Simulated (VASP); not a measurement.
# Rh (Fm-3m) in VASP: a series of runs

Rh is run at these levels: PBE; tasks: single point, relaxation of cell and atoms.

Program: VASP 6.6.1. These are calculated values, not measurements. Logs are shortened: lines on timing, memory, paths and dates and some standing lists are left out, and cuts for length are marked.

## 1. The cell of the first run

The structure is cubic, space group Fm-3m (No. 225). Conventional cell: a = 3.830 Å, b = 3.830 Å, c = 3.830 Å, α = 90.00°, β = 90.00°, γ = 90.00°. Within 3.6 Å of Rh (site symmetry m-3m) lie 12 Rh at 2.71 Å.

## 2. Single point, PBE

Input file INCAR:

```
SYSTEM = Rh
ALGO = Normal
EDIFF = 1E-6
ENCUT = 520
GGA = PE
ISIF = 2
ISMEAR = 0
LASPH = .TRUE.
LCHARG = .FALSE.
LREAL = .FALSE.
LWAVE = .FALSE.
NBANDS = 14
NELM = 100
PREC = Accurate
SIGMA = 0.1
```

Input file KPOINTS:

```
k-points
0
G
  16 16 16
  0 0 0
```

Input file POSCAR:

```
Rh
1.0
    0.0000000000      1.9151902033      1.9151902033
    1.9151902033      0.0000000000      1.9151902033
    1.9151902033      1.9151902033      0.0000000000
Rh
1
Direct
    0.0000000000      0.0000000000      0.0000000000
```

Potentials or basis: VASP PAW PBE potentials, release 64 (Rh_pv).

The run is started by

```sh
$ cat potpaw_PBE.64/Rh_pv/POTCAR > POTCAR
$ mpirun -np 1 vasp_std > vasp.out
```

OUTCAR:

```text
SYSTEM = Rh
   EDIFF = 1E-6
   ENCUT = 520
   GGA = PE
   ISIF = 2
   ISMEAR = 0
   LASPH = .TRUE.
   LREAL = .FALSE.
   NELM = 100
   PREC = Accurate

 ion  position               nearest neighbor table
   1  0.000  0.000  0.000-

  LATTYP: Found a face centered cubic cell.
 ALAT       =     3.8303804066

  Lattice vectors:

 A1 = (   0.0000000000,   1.9151902033,   1.9151902033)
 A2 = (   1.9151902033,   0.0000000000,   1.9151902033)
 A3 = (   1.9151902033,   1.9151902033,   0.0000000000)

Analysis of symmetry for initial positions (statically):
=====================================================================
 Subroutine PRICEL returns:
 Original cell was already a primitive cell.

 Routine SETGRP: Setting up the symmetry group for a
 face centered cubic supercell.

 Subroutine GETGRP returns: Found 48 space group operations
 (whereof 48 operations were pure point group operations)
 out of a pool of 48 trial point group operations.

The static configuration has the point symmetry O_h .

Analysis of symmetry for dynamics (positions and initial velocities):
=====================================================================
 Subroutine PRICEL returns:
 Original cell was already a primitive cell.

 Routine SETGRP: Setting up the symmetry group for a
 face centered cubic supercell.

 Subroutine GETGRP returns: Found 48 space group operations
 (whereof 48 operations were pure point group operations)
 out of a pool of 48 trial point group operations.

The dynamic configuration has the point symmetry O_h .

 Subroutine INISYM returns: Found 48 space group operations
 (whereof 48 operations are pure point group operations),
 and found     1 'primitive' translations

----------------------------------------------------------------------------------------

                                     Primitive cell

  volume of cell :      14.0497

  direct lattice vectors                    reciprocal lattice vectors
     0.000000000  1.915190203  1.915190203    -0.261070675  0.261070675  0.261070675
     1.915190203  0.000000000  1.915190203     0.261070675 -0.261070675  0.261070675
     1.915190203  1.915190203  0.000000000     0.261070675  0.261070675 -0.261070675

  length of vectors
     2.708487960  2.708487960  2.708487960     0.452187674  0.452187674  0.452187674

  position of ions in fractional coordinates (direct lattice)
     0.000000000  0.000000000  0.000000000

  ion indices of the primitive-cell ions
   primitive index   ion index
                 1           1

----------------------------------------------------------------------------------------

 KPOINTS: k-points

Automatic generation of k-mesh.
 Grid dimensions read from file:
 generate k-points for:   16   16   16

 Generating k-lattice:

  Cartesian coordinates                     Fractional coordinates (reciprocal lattice)
    -0.016316917  0.016316917  0.016316917     0.062500000  0.000000000  0.000000000
     0.016316917 -0.016316917  0.016316917     0.000000000  0.062500000  0.000000000
     0.016316917  0.016316917 -0.016316917     0.000000000  0.000000000  0.062500000

  Length of vectors
     0.028261730  0.028261730  0.028261730

  Shift w.r.t. Gamma in fractional coordinates (k-lattice)
     0.000000000  0.000000000  0.000000000

 Subroutine IBZKPT returns following result:
 ===========================================

 Found    145 irreducible k-points:

 Following reciprocal coordinates:
            Coordinates               Weight
  0.000000  0.000000  0.000000      1.000000
  0.062500  0.000000  0.000000      8.000000
  0.125000  0.000000  0.000000      8.000000
  0.187500  0.000000  0.000000      8.000000
  0.250000  0.000000  0.000000      8.000000
  0.312500  0.000000  0.000000      8.000000
[... 16 lines left out ...]
 -0.125000  0.062500  0.000000     24.000000
 -0.062500  0.062500  0.000000     12.000000
 [... further k-points ...]
   k-points           NKPTS =    145   k-points in BZ     NKDIM =    145   number of bands    NBANDS=     14
   number of dos      NEDOS =    301   number of ions     NIONS =      1
   total plane-waves  NPLWV =   8000
   dimension x,y,z NGX =    20 NGY =   20 NGZ =   20
   dimension x,y,z NGXF=    40 NGYF=   40 NGZF=   40
   ions per type =               1
   NGX,Y,Z   is equivalent  to a cutoff of  12.28, 12.28, 12.28 a.u.
   NGXF,Y,Z  is equivalent  to a cutoff of  24.55, 24.55, 24.55 a.u.
 SYSTEM =  Rh
   PREC   = accura    normal or accurate (medium, high low for compatibility)
   ISTART =      0    job   : 0-new  1-cont  2-samecut
   ICHARG =      2    charge: 1-file 2-atom 10-const
   ISPIN  =      1    spin polarized calculation?
   LNONCOLLINEAR =      F non collinear calculations
   LSORBIT =      F    spin-orbit coupling
   LASPH  =      T    aspherical Exc in radial PAW
   ENCUT  =  520.0 eV  38.22 Ry    6.18 a.u.   5.04  5.04  5.04*2*pi/ulx,y,z
   NELM   =    100;   NELMIN=  2; NELMDL= -5     # of ELM steps
   EDIFF  = 0.1E-05   stopping-criterion for ELM
   LREAL  =      F    real-space projection
   EDIFFG = 0.1E-04   stopping-criterion for IOM
   NSW    =      0    number of steps for IOM
   IBRION =     -1    ionic relax: 0-MD 1-quasi-New 2-CG
   NFREE  =      0    steps in history (QN), initial steepest desc. (CG)
   ISIF   =      2    stress and relaxation
   ISYM   =      2    0-nonsym 1-usesym 2-fastsym
   POTIM  = 0.5000    time-step for ionic-motion
   TEBEG  =    0.0;   TEEND  =   0.0 temperature during run
   PSTRESS=    0.0 pullay stress
   NELECT =      15.0000    total number of electrons
   NUPDOWN=      -1.0000    fix difference up-down
   EMIN   =  10.00;   EMAX   =-10.00  energy-range for DOS
   EFERMI =   0.00;   METHOD = LEGACY
   ISMEAR =     0;   SIGMA  =   0.10  broadening in eV -4-tet -1-fermi 0-gaus
   EFERMI_NEDOS =   21; number of points for ismear=-14 and -15
   IALGO  =     38    algorithm
   IMIX   =      4    mixing-type and parameters
     AMIX     =   0.40;   BMIX     =  1.00
     AMIX_MAG =   1.60;   BMIX_MAG =  1.00
  volume/ion in A,a.u.               =      14.05        94.81
  Fermi-wavevector in a.u.,A,eV,Ry     =   1.673208  3.161905 38.091224  2.799626
  Thomas-Fermi vector in A             =   2.758220
   LORBIT       =      0    0 simple, 1 ext, 2 COOP (PROOUT), +10 PAW based schemes
   GGA     = PE    functional components
   LHFCALC =     F    Hartree Fock is set to
   AEXX    =    0.0000 exact exchange contribution
   IVDW    =     0    specifies the selected vdW correction
   LEPSILON=     F    determine dielectric tensor
   LRPA    =     F    only Hartree local field effects (RPA)
 non-spin polarized calculation
 Gauss-broadening in eV      SIGMA  =   0.10
  energy-cutoff  :      520.00
  volume of cell :       14.05
 maximum number of plane-waves:       391
   NGX =  9   NGY =  9   NGZ =  9

 number of electron      15.0000003 magnetization

 Free energy of the ion-electron system (eV)
  ---------------------------------------------------
  ext. energy  EPLUGINS =         0.00000000
  ---------------------------------------------------
  free energy    TOTEN  =        -7.26157893 eV

  energy without entropy =       -7.25382823  energy(sigma->0) =       -7.25770358

 E-fermi :  11.4998     XC(G=0): -13.8919

 val. band max:       11.4981804892   @ k =  -0.3750   0.2500   0.0000
 cond. band min:      11.5025852722   @ k =  -0.3750   0.0625   0.0000
 fundamental gap:      0.0044047830
 Fermi energy:        11.4998033945

 k-point     1 :       0.0000    0.0000    0.0000
  band No.  band energies     occupation
      1     -34.8290      2.00000
      2     -34.8290      2.00000
      3     -34.8290      2.00000
      4       3.7110      2.00000
      5       8.5364      2.00000
      6       8.5364      2.00000
      7       8.5364      2.00000
      8      10.5520      2.00000
      9      10.5520      2.00000
     10      27.5195      0.00000
     11      32.1108      0.00000
     12      32.8582      0.00000
     13      32.8582      0.00000
     14      32.8582      0.00000

 k-point     2 :       0.0625    0.0000    0.0000
  band No.  band energies     occupation
      1     -34.8557      2.00000
      2     -34.8326      2.00000
      3     -34.8326      2.00000
      4       3.8651      2.00000
      5       8.4694      2.00000
      6       8.5959      2.00000
      7       8.5959      2.00000
      8      10.5193      2.00000
      9      10.5193      2.00000
     10      27.7375      0.00000
     11      31.9916      0.00000
     12      32.1170      0.00000
     13      33.0793      0.00000
     14      33.0793      0.00000

 k-point     3 :       0.1250    0.0000    0.0000
  band No.  band energies     occupation
      1     -34.9313      2.00000
      2     -34.8429      2.00000
      3     -34.8429      2.00000
      4       4.3022      2.00000
      5       8.3112      2.00000
      6       8.7444      2.00000
      7       8.7444      2.00000
      8      10.4574      2.00000
      9      10.4574      2.00000
     10      28.2915      0.00000
     11      30.3067      0.00000
     12      32.1110      0.00000
     13      33.7139      0.00000
     14      33.7139      0.00000

 k-point     4 :       0.1875    0.0000    0.0000
  band No.  band energies     occupation
      1     -35.0434      2.00000
      2     -34.8583      2.00000
      3     -34.8583      2.00000
      4       4.9225      2.00000
      5       8.1997      2.00000
      6       8.8823      2.00000
      7       8.8823      2.00000
      8      10.4794      2.00000
      9      10.4794      2.00000
     10      28.3230      0.00000
     11      29.0008      0.00000
     12      32.1107      0.00000
     13      34.6678      0.00000
     14      34.6678      0.00000

 k-point     5 :       0.2500    0.0000    0.0000
  band No.  band energies     occupation
      1     -35.1741      2.00000
      2     -34.8764      2.00000
      3     -34.8764      2.00000
      4       5.4837      2.00000
      5       8.4088      2.00000
      6       8.8866      2.00000
      7       8.8866      2.00000
      8      10.7124      2.00000
      9      10.7124      2.00000
     10      26.4562      0.00000
     11      29.0081      0.00000
[... 276 lines left out ...]
 k-point    22 :      -0.1875    0.0625    0.0000
  band No.  band energies     occupation
      1     -35.0914      2.00000
      2     -34.8895      2.00000
      3     -34.8571      2.00000
      4       5.2603      2.00000
      5       8.0778      2.00000
      6       8.9424      2.00000
      7       8.9879      2.00000
      8      10.2171      2.00000
      9      10.8801      2.00000
     10      27.8119      0.00000
     11      29.1677      0.00000
     12      32.1102      0.00000
     13      33.7256      0.00000
     14      35.9273      0.00000

 k-point    23 :      -0.1250    0.0625    0.0000
  band No.  band energies     occupation
      1     -34.9762      2.00000
      2     -34.8684      2.00000
      3     -34.8427      2.00000
      4       4.6241      2.00000
      5       8.1586      2.00000
      6       8.8519      2.00000
      7       8.8806      2.00000
      8      10.2216      2.00000
      9      10.6541      2.00000
     10      28.6461      0.00000
     11      29.6796      0.00000
     12      32.1107      0.00000
     13      33.1319      0.00000
     14      34.6744      0.00000

 k-point    24 :      -0.0625    0.0625    0.0000
  band No.  band energies     occupation
      1     -34.8931      2.00000
      2     -34.8484      2.00000
      3     -34.8340      2.00000
      4       4.1149      2.00000
      5       8.3439      2.00000
      6       8.6778      2.00000
      7       8.7236      2.00000
      8      10.3729      2.00000
      9      10.5770      2.00000
     10      28.0750      0.00000
     11      31.1704      0.00000
     12      32.1115      0.00000
     13      32.8824      0.00000
     14      33.6929      0.00000

 [... further k-points ...]

------------------------ aborting loop because EDIFF is reached ----------------------------------------

  FORCE on cell =-STRESS in cart. coord.  units (eV):
  Direction    XX          YY          ZZ          XY          YZ          ZX
  --------------------------------------------------------------------------------------
  -------------------------------------------------------------------------------------
  Total        0.0018619      0.0018619      0.0018619      0.0000000      0.0000000      0.0000000
  in kB        0.2123303      0.2123303      0.2123303      0.0000000      0.0000000      0.0000000
  external PRESSURE =       0.2123303 kB  Pullay stress =       0.0000000 kB

 VOLUME and BASIS-vectors are now :
 -----------------------------------------------------------------------------
  energy-cutoff  :      520.00
  volume of cell :       14.05
      direct lattice vectors                 reciprocal lattice vectors
     0.000000000  1.915190203  1.915190203    -0.261070675  0.261070675  0.261070675
     1.915190203  0.000000000  1.915190203     0.261070675 -0.261070675  0.261070675
     1.915190203  1.915190203  0.000000000     0.261070675  0.261070675 -0.261070675

 POSITION                                       TOTAL-FORCE (eV/Angst)
 -----------------------------------------------------------------------------------
      0.00000      0.00000      0.00000         0.000000     -0.000000      0.000000
 -----------------------------------------------------------------------------------
    total drift:                                0.000000     -0.000000      0.000000

  FREE ENERGIE OF THE ION-ELECTRON SYSTEM (eV)
  ---------------------------------------------------
  free  energy   TOTEN  =        -7.2615789313 eV

  energy  without entropy=       -7.2538282328  energy(sigma->0) =       -7.25770358
```

Run time: 9.2 s. Hardware: 1 thread of Intel Xeon 6975P-C (Granite Rapids), shared host; peak memory 0.14 GiB.

What came out:

| Property | Result |
| --- | --- |
| Free energy | -7.2616 eV |
| Pressure | 0.0 GPa |
| Band gap on the k mesh | zero (an odd number of electrons rules out a gap without spin polarisation) |

(Part 1 of 2 ends here.)
